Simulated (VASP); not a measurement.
# Se (Im-3m) in VASP: notebook

Runs on Se. Level: PBE. Tasks: relaxation of cell and atoms, single point.

Program: VASP 6.6.1. These are calculated values, not measurements. Logs are shortened: lines on timing, memory, paths and dates and some standing lists are left out, and cuts for length are marked.

### Step 1. The cell of the first run

Symmetry: Im-3m, No. 229, cubic system. Conventional cell: a = 3.027 Å, b = 3.027 Å, c = 3.027 Å, α = 90.00°, β = 90.00°, γ = 90.00°. Within 3.5 Å of Se (site symmetry m-3m) lie 14 Se at 2.62 to 3.03 Å.

This isn't the form of Se at room conditions, which is trigonal, of chains.

### Step 2. Relaxation of cell and atoms, PBE, target pressure 66 GPa, at which the enthalpy is minimised

The input, INCAR:

```
  ALGO = Normal
  EDIFF = 1E-6
  EDIFFG = -0.005
  ENCUT = 600
  GGA = PE
  IBRION = 2
  ISIF = 3
  ISMEAR = -1
  LASPH = True
  LCHARG = False
  LREAL = False
  LWAVE = False
  NELM = 100
  NSW = 32
  PREC = Accurate
  PSTRESS = 660.0
  SIGMA = 0.05
```

The input, KPOINTS:

```
k-points
0
Gamma
  18 18 18
```

The input, POSCAR:

```
Se
1.0
   -1.5133626839      1.5133626839      1.5133626839
    1.5133626839     -1.5133626839      1.5133626839
    1.5133626839      1.5133626839     -1.5133626839
Se
1
Direct
    0.0000000000      0.0000000000      0.0000000000
```

Potentials or basis: VASP PAW PBE potentials, release 64 (Se).

Started as:

```bash
$ cat potpaw_PBE.64/Se/POTCAR > POTCAR
$ mpirun -np 1 vasp_std > vasp.out
```

OUTCAR:

```text
EDIFF = 1E-6
   EDIFFG = -0.005
   ENCUT = 600
   GGA = PE
   IBRION = 2
   ISIF = 3
   ISMEAR = -1
   LASPH = True
   LREAL = False
   NELM = 100
   NSW = 32
   PREC = Accurate
   PSTRESS = 660.0

 ion  position               nearest neighbor table
   1  0.000  0.000  0.000-

  LATTYP: Found a body centered cubic cell.
 ALAT       =     3.0267253678

  Lattice vectors:

 A1 = (  -1.5133626839,   1.5133626839,   1.5133626839)
 A2 = (   1.5133626839,  -1.5133626839,   1.5133626839)
 A3 = (   1.5133626839,   1.5133626839,  -1.5133626839)

Analysis of symmetry for initial positions (statically):
=====================================================================
 Subroutine PRICEL returns:
 Original cell was already a primitive cell.

 Routine SETGRP: Setting up the symmetry group for a
 body centered cubic supercell.

 Subroutine GETGRP returns: Found 48 space group operations
 (whereof 48 operations were pure point group operations)
 out of a pool of 48 trial point group operations.

The static configuration has the point symmetry O_h .

Analysis of symmetry for dynamics (positions and initial velocities):
=====================================================================
 Subroutine PRICEL returns:
 Original cell was already a primitive cell.

 Routine SETGRP: Setting up the symmetry group for a
 body centered cubic supercell.

 Subroutine GETGRP returns: Found 48 space group operations
 (whereof 48 operations were pure point group operations)
 out of a pool of 48 trial point group operations.

The dynamic configuration has the point symmetry O_h .

 Subroutine INISYM returns: Found 48 space group operations
 (whereof 48 operations are pure point group operations),
 and found     1 'primitive' translations

----------------------------------------------------------------------------------------

                                     Primitive cell

  volume of cell :      13.8640

  direct lattice vectors                    reciprocal lattice vectors
    -1.513362684  1.513362684  1.513362684     0.000000000  0.330390068  0.330390068
     1.513362684 -1.513362684  1.513362684     0.330390068  0.000000000  0.330390068
     1.513362684  1.513362684 -1.513362684     0.330390068  0.330390068  0.000000000

  length of vectors
[... 82 lines left out ...]
   EDIFFG = -.5E-02   stopping-criterion for IOM
   NSW    =     32    number of steps for IOM
   IBRION =      2    ionic relax: 0-MD 1-quasi-New 2-CG
   NFREE  =      1    steps in history (QN), initial steepest desc. (CG)
   ISIF   =      3    stress and relaxation
   ISYM   =      2    0-nonsym 1-usesym 2-fastsym
   POTIM  = 0.5000    time-step for ionic-motion
   TEBEG  =    0.0;   TEEND  =   0.0 temperature during run
   PSTRESS=  660.0 pullay stress
   NELECT =       6.0000    total number of electrons
   NUPDOWN=      -1.0000    fix difference up-down
   EMIN   =  10.00;   EMAX   =-10.00  energy-range for DOS
   EFERMI =   0.00;   METHOD = LEGACY
   ISMEAR =    -1;   SIGMA  =   0.05  broadening in eV -4-tet -1-fermi 0-gaus
   EFERMI_NEDOS =   21; number of points for ismear=-14 and -15
   IALGO  =     38    algorithm
   IMIX   =      4    mixing-type and parameters
     AMIX     =   0.40;   BMIX     =  1.00
     AMIX_MAG =   1.60;   BMIX_MAG =  1.00
  volume/ion in A,a.u.               =      13.86        93.56
  Fermi-wavevector in a.u.,A,eV,Ry     =   1.238309  2.340064 20.863286  1.533408
  Thomas-Fermi vector in A             =   2.372839
   LORBIT       =      0    0 simple, 1 ext, 2 COOP (PROOUT), +10 PAW based schemes
   GGA     = PE    functional components
   LHFCALC =     F    Hartree Fock is set to
   AEXX    =    0.0000 exact exchange contribution
   IVDW    =     0    specifies the selected vdW correction
   LEPSILON=     F    determine dielectric tensor
   LRPA    =     F    only Hartree local field effects (RPA)
 conjugate gradient relaxation of ions
 non-spin polarized calculation
  energy-cutoff  :      600.00
  volume of cell :       13.86
 maximum number of plane-waves:       476
 NGX is ok and might be reduce to    24

--------------------------------------- Ionic step        1  -------------------------------------------

 number of electron       5.9999999 magnetization

 Free energy of the ion-electron system (eV)
  ---------------------------------------------------
  ext. energy  EPLUGINS =         0.00000000
  ---------------------------------------------------
  free energy    TOTEN  =        -1.97481830 eV

  energy without entropy =       -1.97097210  energy(sigma->0) =       -1.97289520

------------------------ aborting loop because EDIFF is reached ----------------------------------------

  FORCE on cell =-STRESS in cart. coord.  units (eV):
  Direction    XX          YY          ZZ          XY          YZ          ZX
  --------------------------------------------------------------------------------------
  -------------------------------------------------------------------------------------
  Total        5.7600126      5.7600126      5.7600126      0.0000000      0.0000000      0.0000000
  in kB      665.6485043    665.6485043    665.6485043      0.0000000      0.0000000      0.0000000
  external PRESSURE =       5.6485043 kB  Pullay stress =     660.0000000 kB
[... 61 lines left out ...]
--------------------------------------- Ionic step        3  -------------------------------------------

 number of electron       5.9999999 magnetization

 Free energy of the ion-electron system (eV)
  ---------------------------------------------------
  ext. energy  EPLUGINS =         0.00000000
  ---------------------------------------------------
  free energy    TOTEN  =        -1.98445890 eV

  energy without entropy =       -1.98060608  energy(sigma->0) =       -1.98253249

 E-fermi :  11.1000     XC(G=0): -12.4221

 val. band max:       11.0957155957   @ k =  -0.3333   0.3333   0.1111
 cond. band min:      11.1011568781   @ k =   0.3889   0.1667   0.0556
 fundamental gap:      0.0054412824
 Fermi energy:        11.1000483098

 k-point     1 :       0.0000    0.0000    0.0000
  band No.  band energies     occupation
      1      -9.3803      2.00000
      2      16.5403      0.00000
      3      16.5403      0.00000
      4      16.5403      0.00000
      5      24.4220      0.00000
      6      24.4220      0.00000
      7      24.4220      0.00000
[... 221 lines left out ...]
 k-point    24 :       0.3889    0.1111   -0.0000
  band No.  band energies     occupation
      1      -3.4635      2.00000
      2       1.7469      2.00000
      3       9.7076      2.00000
      4      13.2919      0.00000
      5      19.4514      0.00000
      6      21.7769      0.00000
      7      28.3126      0.00000

 [... further k-points ...]
[... 5 lines left out ...]
  --------------------------------------------------------------------------------------
  -------------------------------------------------------------------------------------
  Total        5.7199326      5.7199326      5.7199326     -0.0000000     -0.0000000      0.0000000
  in kB      659.9071894    659.9071894    659.9071894     -0.0000000     -0.0000000      0.0000000
  external PRESSURE =      -0.0928106 kB  Pullay stress =     660.0000000 kB
[... 20 lines left out ...]
  energy  without entropy=       -1.9806060771  energy(sigma->0) =       -1.98253249

  enthalpy is  TOTEN    =         3.7362781459 eV   P V=        5.7207370448

 reached required accuracy - stopping structural energy minimisation
```

CONTCAR:

```text
Se
   1.00000000000000
    -1.5142103618360714    1.5142103618360714    1.5142103618360714
     1.5142103618360714   -1.5142103618360714    1.5142103618360714
     1.5142103618360714    1.5142103618360714   -1.5142103618360714
  Se
     1
Direct
     0.0000000000000000    0.0000000000000000    0.0000000000000000

  0.00000000E+00  0.00000000E+00  0.00000000E+00
```

Run time: 26 s. Hardware: 1 thread of Intel Xeon Platinum 8259CL at 2.50GHz (Skylake/Cascade Lake), shared host; peak memory 0.15 GiB.

Results:

| Property | Result |
| --- | --- |
| Free energy | -1.9845 eV |
| Relaxed volume | 13.89 Å³/atom |
| Relaxed cell | a = 2.623 Å, b = 2.623 Å, c = 2.623 Å, α = 109.47°, β = 109.47°, γ = 109.47° |
| Space group after relaxing (to 0.1 Å) | Im-3m (No. 229) |
| Energy change on relaxing (the run minimises the enthalpy) | -9.6 meV/atom |
| Ionic steps | 3 |
| Pressure after relaxing | 66.0 GPa |
| Band gap on the k mesh | zero (bands 3 and 4 overlap by 10.85 eV) |

The path:
```csv
step,energy change (eV),largest force (eV/Å),pressure (GPa),volume (Å³)
1,0.0000,0.0000,66.56,13.86
2,-0.0401,0.0000,64.30,13.96
3,-0.0096,0.0000,65.99,13.89
```

Final structure:
```cif
data_structure
_symmetry_space_group_name_H-M 'P 1'
_symmetry_Int_Tables_number 1
_cell_length_a 2.6227
_cell_length_b 2.6227
_cell_length_c 2.6227
_cell_angle_alpha 109.471
_cell_angle_beta 109.471
_cell_angle_gamma 109.471
_cell_volume 13.89
loop_
_atom_site_label
_atom_site_type_symbol
_atom_site_fract_x
_atom_site_fract_y
_atom_site_fract_z
_atom_site_occupancy
Se1 Se 0.00000 0.00000 0.00000 1
```

Levels at points of the mesh, in eV from the Fermi level:
```csv
k point,band 1,band 2,band 3,band 4,band 5,band 6,band 7
"(0.00, 0.00, 0.00)",-20.48,5.44,5.44,5.44,13.32,13.32,13.32
"(0.50, 0.00, 0.00)",-14.22,-10.40,0.27,3.33,7.44,7.73,19.94
"(0.50, 0.50, 0.50)",-9.09,-5.04,-5.04,-5.04,1.92,1.92,27.10
```

Caveat: the cell is relaxed towards a set pressure, so the run minimises the enthalpy, not the energy.

### Step 3. Relaxation of cell and atoms, PBE, target pressure 66 GPa, at which the enthalpy is minimised

The input, INCAR:

```
SYSTEM = Se
  ALGO = Normal
  EDIFF = 1E-6
  EDIFFG = -0.005
  ENCUT = 600
  GGA = PE
  IBRION = 2
  ISIF = 3
  ISMEAR = -1
  LASPH = .TRUE.
  LCHARG = .FALSE.
  LREAL = .FALSE.
  LWAVE = .FALSE.
  NELM = 80
  NSW = 60
  PREC = Accurate
  PSTRESS = 660.0
  SIGMA = 0.05
```

The input, KPOINTS:

```
k-points
0
G
  18 18 18
  0 0 0
```

POSCAR is that of step 2.

Potentials or basis: VASP PAW PBE potentials, release 64 (Se).

Started as:

```bash
$ cat potpaw_PBE.64/Se/POTCAR > POTCAR
$ mpirun -np 1 vasp_std > vasp.out
```

Run time: 11 s. Hardware: 1 thread of Intel Xeon 8481C, shared host; peak memory 0.15 GiB.

The run converged. Its results:

```
Free energy                                                : -1.9845 eV
Relaxed volume                                             : 13.89 Å³/atom
Relaxed cell                                               : a = 2.623 Å, b = 2.623 Å, c = 2.623 Å, α = 109.47°, β = 109.47°, γ = 109.47°
Space group after relaxing (to 0.1 Å)                      : Im-3m (No. 229)
Energy change on relaxing (the run minimises the enthalpy) : -9.6 meV/atom
Ionic steps                                                : 3
Pressure after relaxing                                    : 66.0 GPa
Band gap on the k mesh                                     : zero (bands 3 and 4 overlap by 10.85 eV)
```

The path:
| step | energy change (eV) | largest force (eV/Å) | pressure (GPa) | volume (Å³) |
| --- | --- | --- | --- | --- |
| 1 | 0.0000 | 0.0000 | 66.56 | 13.86 |
| 2 | -0.0401 | 0.0000 | 64.30 | 13.96 |
| 3 | -0.0096 | 0.0000 | 65.99 | 13.89 |

Final structure:
```
Se
1.0
    -1.51421    1.51421    1.51421
     1.51421   -1.51421    1.51421
     1.51421    1.51421   -1.51421
Se
1
Direct
  0.00000 0.00000 0.00000
```

Levels at points of the mesh, in eV from the Fermi level:
```csv
k point,band 1,band 2,band 3,band 4,band 5,band 6,band 7
"(0.00, 0.00, 0.00)",-20.48,5.44,5.44,5.44,13.32,13.32,13.32
"(0.50, 0.00, 0.00)",-14.22,-10.40,0.27,3.33,7.44,7.73,19.94
"(0.50, 0.50, 0.50)",-9.09,-5.04,-5.04,-5.04,1.92,1.92,27.10
```

Caveat: the cell is relaxed towards a set pressure, so the run minimises the enthalpy, not the energy.

### Step 4. Single point, PBE

The input, INCAR:

```
  PREC = Accurate
  ENCUT = 520
  EDIFF = 1E-6
  ISMEAR = -1
  SIGMA = 0.05
  LREAL = F
  LASPH = T
  NELM = 60
  ALGO = Normal
  ISIF = 2
  LWAVE = F
  LCHARG = F
  GGA = PE
  NBANDS = 9
```

The input, KPOINTS:

```
Automatic mesh
0
Gamma
  18 18 18
```

POSCAR is that of step 3.

Started as:

```bash
$ cat potpaw_PBE.64/Se/POTCAR > POTCAR
$ mpirun -np 1 vasp_std > vasp.out
```

Wall time 7.3 s (1 thread of Intel Xeon 8481C, shared host); peak memory 0.14 GiB.

It converged, with:

```
Free energy            : -1.9747 eV
Pressure               : 66.6 GPa
Band gap on the k mesh : zero (bands 3 and 4 overlap by 10.88 eV)
```

Levels at points of the mesh, in eV from the Fermi level:
| k point | band 1 | band 2 | band 3 | band 4 | band 5 | band 6 | band 7 | band 8 |
| --- | --- | --- | --- | --- | --- | --- | --- | --- |
| (0.00, 0.00, 0.00) | -20.50 | 5.45 | 5.45 | 5.45 | 13.33 | 13.33 | 13.33 | 16.91 |
| (0.50, 0.00, 0.00) | -14.23 | -10.42 | 0.27 | 3.33 | 7.44 | 7.73 | 19.96 | 21.57 |
| (0.50, 0.50, 0.50) | -9.09 | -5.05 | -5.05 | -5.05 | 1.91 | 1.91 | 27.12 | 27.12 |

Caveat: the cell stands under pressure.

### Step 5. Single point, PBE

The input, INCAR:

```
SYSTEM = Se
PREC = Accurate ; ENCUT = 520
EDIFF = 1E-6 ; ISMEAR = -1
SIGMA = 0.05 ; LREAL = .FALSE.
LASPH = .TRUE. ; NELM = 60
ALGO = Normal ; ISIF = 2
LWAVE = .FALSE. ; LCHARG = .TRUE.
GGA = PE ; LELF = .TRUE.
LVHAR = .TRUE. ; NBANDS = 9
```

The input, KPOINTS:

```
Automatic mesh
0
G
  18 18 18
  0 0 0
```

POSCAR is that of step 4.

Started as:

```bash
$ cat potpaw_PBE.64/Se/POTCAR > POTCAR
$ mpirun -np 1 vasp_std > vasp.out
```

Wall time 6.6 s (1 thread of Intel Xeon 8481C, shared host); peak memory 0.14 GiB.

It converged, with:

```yaml
Free_energy: -1.9747 eV
Pressure: 66.6 GPa
Band_gap_on_the_k_mesh: zero (bands 3 and 4 overlap by 10.88 eV)
```

Levels at points of the mesh, in eV from the Fermi level:
| k point | band 1 | band 2 | band 3 | band 4 | band 5 | band 6 | band 7 | band 8 |
| --- | --- | --- | --- | --- | --- | --- | --- | --- |
| (0.00, 0.00, 0.00) | -20.50 | 5.45 | 5.45 | 5.45 | 13.33 | 13.33 | 13.33 | 16.91 |
| (0.50, 0.00, 0.00) | -14.23 | -10.42 | 0.27 | 3.33 | 7.44 | 7.73 | 19.96 | 21.57 |
| (0.50, 0.50, 0.50) | -9.09 | -5.05 | -5.05 | -5.05 | 1.91 | 1.91 | 27.12 | 27.12 |

Caveat: the cell stands under pressure.

The gap in the log of VASP goes by the Fermi energy; the results here count the filled bands.